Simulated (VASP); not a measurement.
# TeWO in VASP: settings compared

TeWO is run at these levels: PBE, r2SCAN; tasks: single point.

All numbers are computed with VASP 6.6.1; they aren't measurements. Logs are shortened: lines on timing, memory, paths and dates and some standing lists are left out, and cuts for length are marked.

## 1. The cell of the first run

The cell holds a slab with vacuum, 3 atoms: a = 3.207 Å, b = 3.207 Å, c = 30.171 Å, α = 90.00°, β = 90.00°, γ = 120.00°.

## 2. Single point, PBE

Contents of INCAR:

```
PREC = Accurate
ENCUT = 520
EDIFF = 1E-6
ISMEAR = -1
SIGMA = 0.02
LREAL = False
LASPH = True
NELM = 60
ALGO = Normal
ISIF = 2
LWAVE = False
LCHARG = True
LDIPOL = True
IDIPOL = 3
DIPOL = 0.5 0.5 0.298
GGA = PE
LELF = True
LVHAR = True
LVACPOTAV = True
NBANDS = 20
```

Contents of KPOINTS:

```
Automatic mesh
0
Gamma
  12 12 1
```

Contents of POSCAR:

```
TeWO
1.0
    3.2066881262      0.0000000000      0.0000000000
   -1.6033440631      2.7770733793      0.0000000000
    0.0000000000      0.0000000000     30.1707239296
W O Te
1 1 1
Direct
    0.0000000000      0.0000000000      0.3096627503
    0.3333333333      0.6666666667      0.3416916379
    0.6666666667      0.3333333333      0.2435528755
```

Potentials or basis: VASP PAW PBE potentials, release 64 (W_sv, O, Te).

Started as:

```bash
> cat potpaw_PBE.64/W_sv/POTCAR potpaw_PBE.64/O/POTCAR potpaw_PBE.64/Te/POTCAR > POTCAR
> mpirun -np 1 vasp_std > vasp.out
```

OUTCAR:

```text
PREC = Accurate
   ENCUT = 520
   EDIFF = 1E-6
   ISMEAR = -1
   LREAL = False
   LASPH = True
   NELM = 60
   ISIF = 2
   GGA = PE

 ion  position               nearest neighbor table
   1  0.000  0.000  0.310-   2 2.09   2 2.09   2 2.09   3 2.72   3 2.72   3 2.72
   2  0.333  0.667  0.342-   1 2.09   1 2.09   1 2.09
   3  0.667  0.333  0.244-   1 2.72   1 2.72   1 2.72

  LATTYP: Found a hexagonal cell.
 ALAT       =     3.2066881262
 C/A-ratio  =     9.4086867017

  Lattice vectors:

 A1 = (   3.2066881262,   0.0000000000,   0.0000000000)
 A2 = (  -1.6033440631,   2.7770733793,   0.0000000000)
 A3 = (   0.0000000000,   0.0000000000,  30.1707239296)

Analysis of symmetry for initial positions (statically):
=====================================================================
 Subroutine PRICEL returns:
 Original cell was already a primitive cell.

 Routine SETGRP: Setting up the symmetry group for a
 hexagonal supercell.

 Subroutine GETGRP returns: Found  6 space group operations
 (whereof  6 operations were pure point group operations)
 out of a pool of 24 trial point group operations.

The static configuration has the point symmetry C_3v.

Analysis of symmetry for dynamics (positions and initial velocities):
=====================================================================
 Subroutine PRICEL returns:
 Original cell was already a primitive cell.

 Routine SETGRP: Setting up the symmetry group for a
 hexagonal supercell.

 Subroutine GETGRP returns: Found  6 space group operations
 (whereof  6 operations were pure point group operations)
 out of a pool of 24 trial point group operations.

The dynamic configuration has the point symmetry C_3v.

 Subroutine INISYM returns: Found  6 space group operations
 (whereof  6 operations are pure point group operations),
 and found     1 'primitive' translations

----------------------------------------------------------------------------------------

                                     Primitive cell

  volume of cell :     268.6766

  direct lattice vectors                    reciprocal lattice vectors
     3.206688126  0.000000000  0.000000000     0.311848225  0.180045657  0.000000000
    -1.603344063  2.777073379  0.000000000     0.000000000  0.360091313  0.000000000
     0.000000000  0.000000000 30.170723930     0.000000000  0.000000000  0.033144713

  length of vectors
     3.206688126  3.206688126 30.170723930     0.360091313  0.360091313  0.033144713

  position of ions in fractional coordinates (direct lattice)
     0.000000000  0.000000000  0.309662750
     0.333333333  0.666666667  0.341691638
     0.666666667  0.333333333  0.243552876

  ion indices of the primitive-cell ions
   primitive index   ion index
                 1           1
                 2           2
                 3           3

----------------------------------------------------------------------------------------

 KPOINTS: Automatic mesh

Automatic generation of k-mesh.
 Grid dimensions read from file:
 generate k-points for:   12   12    1

 Generating k-lattice:

  Cartesian coordinates                     Fractional coordinates (reciprocal lattice)
     0.025987352  0.015003805  0.000000000     0.083333333  0.000000000  0.000000000
     0.000000000  0.030007609  0.000000000     0.000000000  0.083333333  0.000000000
     0.000000000  0.000000000  0.033144713     0.000000000  0.000000000  1.000000000

  Length of vectors
     0.030007609  0.030007609  0.033144713

  Shift w.r.t. Gamma in fractional coordinates (k-lattice)
     0.000000000  0.000000000  0.000000000

 Subroutine IBZKPT returns following result:
 ===========================================

 Found     19 irreducible k-points:

 Following reciprocal coordinates:
            Coordinates               Weight
  0.000000  0.000000  0.000000      1.000000
  0.083333 -0.000000  0.000000      6.000000
  0.166667 -0.000000  0.000000      6.000000
  0.250000 -0.000000  0.000000      6.000000
  0.333333 -0.000000  0.000000      6.000000
  0.416667 -0.000000  0.000000      6.000000
[... 11 lines left out ...]
  0.333333  0.250000  0.000000     12.000000
  0.333333  0.333333  0.000000      2.000000
   k-points           NKPTS =     19   k-points in BZ     NKDIM =     19   number of bands    NBANDS=     20
   number of dos      NEDOS =    301   number of ions     NIONS =      3
   total plane-waves  NPLWV = 129024
   dimension x,y,z NGX =    24 NGY =   24 NGZ =  224
   dimension x,y,z NGXF=    48 NGYF=   48 NGZF=  448
   ions per type =               1   1   1
   NGX,Y,Z   is equivalent  to a cutoff of  12.44, 12.44, 12.34 a.u.
   NGXF,Y,Z  is equivalent  to a cutoff of  24.88, 24.88, 24.69 a.u.
 SYSTEM =  unknown system
   PREC   = accura    normal or accurate (medium, high low for compatibility)
   ISTART =      0    job   : 0-new  1-cont  2-samecut
   ICHARG =      2    charge: 1-file 2-atom 10-const
   ISPIN  =      1    spin polarized calculation?
   LNONCOLLINEAR =      F non collinear calculations
   LSORBIT =      F    spin-orbit coupling
   LASPH  =      T    aspherical Exc in radial PAW
   ENCUT  =  520.0 eV  38.22 Ry    6.18 a.u.   5.96  5.96 56.10*2*pi/ulx,y,z
   NELM   =     60;   NELMIN=  2; NELMDL= -5     # of ELM steps
   EDIFF  = 0.1E-05   stopping-criterion for ELM
   LREAL  =      F    real-space projection
   EDIFFG = 0.1E-04   stopping-criterion for IOM
   NSW    =      0    number of steps for IOM
   IBRION =     -1    ionic relax: 0-MD 1-quasi-New 2-CG
   NFREE  =      0    steps in history (QN), initial steepest desc. (CG)
   ISIF   =      2    stress and relaxation
   ISYM   =      2    0-nonsym 1-usesym 2-fastsym
   POTIM  = 0.5000    time-step for ionic-motion
   TEBEG  =    0.0;   TEEND  =   0.0 temperature during run
   PSTRESS=    0.0 pullay stress
   NELECT =      26.0000    total number of electrons
   NUPDOWN=      -1.0000    fix difference up-down
   EMIN   =  10.00;   EMAX   =-10.00  energy-range for DOS
   EFERMI =   0.00;   METHOD = LEGACY
   ISMEAR =    -1;   SIGMA  =   0.02  broadening in eV -4-tet -1-fermi 0-gaus
   EFERMI_NEDOS =   21; number of points for ismear=-14 and -15
   IALGO  =     38    algorithm
   IMIX   =      4    mixing-type and parameters
     AMIX     =   0.40;   BMIX     =  1.00
     AMIX_MAG =   1.60;   BMIX_MAG =  1.00
  volume/ion in A,a.u.               =      89.56       604.37
  Fermi-wavevector in a.u.,A,eV,Ry     =   0.751604  1.420326  7.686057  0.564909
  Thomas-Fermi vector in A             =   1.848624
   LORBIT       =      0    0 simple, 1 ext, 2 COOP (PROOUT), +10 PAW based schemes
   GGA     = PE    functional components
   LHFCALC =     F    Hartree Fock is set to
   AEXX    =    0.0000 exact exchange contribution
   IVDW    =     0    specifies the selected vdW correction
   LEPSILON=     F    determine dielectric tensor
   LRPA    =     F    only Hartree local field effects (RPA)
 non-spin polarized calculation
  energy-cutoff  :      520.00
  volume of cell :      268.68
 maximum number of plane-waves:      7314
 NGX is ok and might be reduce to    24
   NGX = 11   NGY = 11   NGZ =113

 number of electron      26.0000001 magnetization

 dipolmoment           0.000000      0.000000      0.081264 electrons x Angstroem

 Free energy of the ion-electron system (eV)
  ---------------------------------------------------
  ext. energy  EPLUGINS =         0.00000000
  ---------------------------------------------------
  free energy    TOTEN  =       -22.46494165 eV

  energy without entropy =      -22.46412459  energy(sigma->0) =      -22.46453312

 E-fermi :  -1.6963     XC(G=0):  -2.5380

 val. band max:       -1.7021279821   @ k =   0.3333   0.3333   0.0000
 cond. band min:      -1.6922440578   @ k =   0.3333   0.3333   0.0000
 fundamental gap:      0.0098839243
 Fermi energy:        -1.6963336775

 k-point     1 :       0.0000    0.0000    0.0000
  band No.  band energies     occupation
      1     -76.8003      2.00000
      2     -41.0220      2.00000
      3     -40.8936      2.00000
      4     -40.8936      2.00000
      5     -21.6844      2.00000
      6     -16.3365      2.00000
[... 12 lines left out ...]
     19       2.8269      0.00000
     20       2.9174      0.00000

 k-point     2 :       0.0833   -0.0000    0.0000
  band No.  band energies     occupation
      1     -76.7993      2.00000
      2     -41.0182      2.00000
      3     -40.9163      2.00000
      4     -40.8986      2.00000
      5     -21.6487      2.00000
      6     -16.2273      2.00000
[... 12 lines left out ...]
     19       2.4337      0.00000
     20       2.7259      0.00000

 k-point     3 :       0.1667   -0.0000    0.0000
  band No.  band energies     occupation
      1     -76.7964      2.00000
      2     -41.0104      2.00000
      3     -40.9755      2.00000
      4     -40.9124      2.00000
      5     -21.5566      2.00000
      6     -15.8982      2.00000
[... 12 lines left out ...]
     19       2.3909      0.00000
     20       2.7756      0.00000

 k-point     4 :       0.2500   -0.0000    0.0000
  band No.  band energies     occupation
      1     -76.7925      2.00000
      2     -41.0664      2.00000
      3     -40.9886      2.00000
      4     -40.9312      2.00000
      5     -21.4439      2.00000
      6     -15.3511      2.00000
[... 12 lines left out ...]
     19       3.0260      0.00000
     20       3.4118      0.00000

 k-point     5 :       0.3333   -0.0000    0.0000
  band No.  band energies     occupation
      1     -76.7887      2.00000
      2     -41.1483      2.00000
      3     -40.9744      2.00000
      4     -40.9499      2.00000
      5     -21.3465      2.00000
      6     -14.6171      2.00000
[... 12 lines left out ...]
     19       3.6410      0.00000
     20       4.1095      0.00000

 k-point     6 :       0.4167   -0.0000    0.0000
  band No.  band energies     occupation
      1     -76.7858      2.00000
      2     -41.2080      2.00000
      3     -40.9636      2.00000
      4     -40.9634      2.00000
      5     -21.2848      2.00000
      6     -13.8269      2.00000
[... 12 lines left out ...]
     19       3.7654      0.00000
     20       4.3559      0.00000

 k-point     7 :       0.5000   -0.0000    0.0000
  band No.  band energies     occupation
      1     -76.7848      2.00000
      2     -41.2297      2.00000
      3     -40.9686      2.00000
      4     -40.9594      2.00000
      5     -21.2643      2.00000
      6     -13.4107      2.00000
[... 12 lines left out ...]
     19       3.6906      0.00000
     20       5.3391      0.00000
[... 162 lines left out ...]
 k-point    15 :       0.3333    0.1667    0.0000
  band No.  band energies     occupation
      1     -76.7848      2.00000
      2     -41.1878      2.00000
      3     -41.0123      2.00000
      4     -40.9593      2.00000
      5     -21.2544      2.00000
      6     -13.5799      2.00000
[... 12 lines left out ...]
     19       4.6693      0.00000
     20       5.5763      0.00000

 k-point    16 :       0.4167    0.1667    0.0000
  band No.  band energies     occupation
      1     -76.7839      2.00000
      2     -41.2021      2.00000
      3     -41.0211      2.00000
      4     -40.9559      2.00000
      5     -21.2359      2.00000
      6     -13.2072      2.00000
[... 12 lines left out ...]
     19       5.8187      0.00000
     20       5.9159      0.00000

 k-point    17 :       0.2500    0.2500    0.0000
  band No.  band energies     occupation
      1     -76.7848      2.00000
      2     -41.1680      2.00000
      3     -41.0326      2.00000
      4     -40.9593      2.00000
      5     -21.2511      2.00000
      6     -13.6300      2.00000
[... 12 lines left out ...]
     19       4.6264      0.00000
     20       5.3223      0.00000

 k-point    18 :       0.3333    0.2500    0.0000
  band No.  band energies     occupation
      1     -76.7834      2.00000
      2     -41.1723      2.00000
      3     -41.0654      2.00000
      4     -40.9540      2.00000
      5     -21.2196      2.00000
      6     -13.0954      2.00000
[... 12 lines left out ...]
     19       5.0996      0.00000
     20       5.9440      0.00000

 k-point    19 :       0.3333    0.3333    0.0000
  band No.  band energies     occupation
      1     -76.7828      2.00000
      2     -41.1493      2.00000
      3     -41.1022      2.00000
      4     -40.9520      2.00000
      5     -21.2068      2.00000
      6     -12.9000      2.00000
[... 12 lines left out ...]
     19       4.7634      0.00000
     20       7.0185      0.00000

------------------------ aborting loop because EDIFF is reached ----------------------------------------

  FORCE on cell =-STRESS in cart. coord.  units (eV):
  Direction    XX          YY          ZZ          XY          YZ          ZX
  --------------------------------------------------------------------------------------
  -------------------------------------------------------------------------------------
  Total        0.9471593      0.9471593      1.2389883     -0.0000000      0.0000000      0.0000000
  in kB        5.6481185      5.6481185      7.3883586     -0.0000000      0.0000000      0.0000000
  external PRESSURE =       6.2281986 kB  Pullay stress =       0.0000000 kB

 VOLUME and BASIS-vectors are now :
 -----------------------------------------------------------------------------
  energy-cutoff  :      520.00
  volume of cell :      268.68
      direct lattice vectors                 reciprocal lattice vectors
     3.206688126  0.000000000  0.000000000     0.311848225  0.180045657  0.000000000
    -1.603344063  2.777073379  0.000000000     0.000000000  0.360091313  0.000000000
     0.000000000  0.000000000 30.170723930     0.000000000  0.000000000  0.033144713

 POSITION                                       TOTAL-FORCE (eV/Angst)
 -----------------------------------------------------------------------------------
      0.00000      0.00000      9.34275        -0.000000      0.000000     -0.020404
     -0.00000      1.85138     10.30908         0.000000     -0.000000      0.443105
      1.60334      0.92569      7.34817        -0.000000      0.000000     -0.422700
 -----------------------------------------------------------------------------------
    total drift:                                0.000000     -0.000000     -0.000146

  FREE ENERGIE OF THE ION-ELECTRON SYSTEM (eV)
  ---------------------------------------------------
  free  energy   TOTEN  =       -22.4649416493 eV

  energy  without entropy=      -22.4641245924  energy(sigma->0) =      -22.46453312

 vacuum level on the upper side and lower side of the slab         3.379         1.727
```

Run time: 3.3 min. Hardware: 1 thread of Oxide Virtual Turin-like, shared host; peak memory 0.39 GiB.

What came out:

```
Free energy            : -22.4649 eV
Largest force          : 0.443 eV/Å
Band gap on the k mesh : 0.01 eV
```

Forces on the atoms (eV/Å):
```
W    0.000  0.000 -0.020
O    0.000  0.000  0.443
Te   0.000  0.000 -0.423
```

Levels at points of the mesh, in eV from the valence-band top:
| k point | band 10 | band 11 | band 12 | band 13 | band 14 | band 15 | band 16 | band 17 |
| --- | --- | --- | --- | --- | --- | --- | --- | --- |
| (0.00, 0.00, 0.00) | -4.79 | -0.50 | -0.50 | -0.06 | 0.86 | 0.86 | 2.25 | 3.35 |
| (0.50, 0.00, 0.00) | -5.14 | -3.88 | -1.50 | -1.04 | 0.71 | 1.70 | 3.03 | 3.67 |

Caveat: spin-orbit coupling is left out, which moves the levels of the heavy elements.

(Part 1 of 2 ends here.)
